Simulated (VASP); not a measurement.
A run of VASP 6.6.1:

File INCAR:

```
ALGO     = Normal         # electronic algorithm
EDIFF    = 1E-6           # SCF threshold, eV
ENCUT    = 400            # plane-wave cutoff, eV
GGA      = PE             # functional
GGA_COMPAT= F            
ISIF     = 2              # what is computed and relaxed
ISMEAR   = 0              # smearing method
LASPH    = T              # aspherical terms in the spheres
LCHARG   = F              # write CHGCAR
LREAL    = F              # projectors in reciprocal space
LWAVE    = F              # write WAVECAR
NBANDS   = 48             # bands
NELM     = 120            # most SCF steps
PREC     = Accurate       # precision mode
SIGMA    = 0.05           # smearing width, eV
```

KPOINTS

```
k-points
0
Gamma
  2 2 2
```

File POSCAR:

```
Si
1.0
    0.0000000000      5.4300000000      5.4300000000
    5.4300000000      0.0000000000      5.4300000000
    5.4300000000      5.4300000000      0.0000000000
Si
17
Direct
   -0.0154583794     -0.0151937385      0.0396523020
    0.1265558011      0.1268924494      0.1277406998
    0.0046215470      0.0048913444      0.5060786372
    0.1076016575      0.1078184162      0.6675633517
    0.0058802947      0.4988314917     -0.0078346225
    0.1279158379      0.6125189687      0.1283355433
    0.0061988029      0.4755674954      0.5069209024
    0.1363339779      0.6184203499      0.6203588398
    0.4985196133      0.0062337937     -0.0078118785
    0.6122939227      0.1281410681      0.1283931860
    0.4757620626      0.0061847145      0.5069303867
    0.6182033149      0.1364889503      0.6203556169
    0.4997304788      0.4999568140     -0.0065426335
    0.6321189687      0.6324718232      0.1021517495
    0.5065794659      0.5067488950      0.4757730203
    0.6185198895      0.6187270718      0.6218738490
    0.8524182320      0.8526823204      0.4335440147
```

Potentials or basis: VASP PAW PBE potentials, release 64 (Si).

Launch:

```bash
$ cat potpaw_PBE.64/Si/POTCAR > POTCAR
$ mpirun -np 1 vasp_std > vasp.out
```

Hardware: 1 thread of Intel Xeon 8481C, with other jobs on the host.

Problem. Estimate the wall time of this run.

Solution. Wall time 98 s on 1 thread of Intel Xeon 8481C, on a shared host, peak memory 0.34 GiB. Counts: scf iterations 14, k points 8.
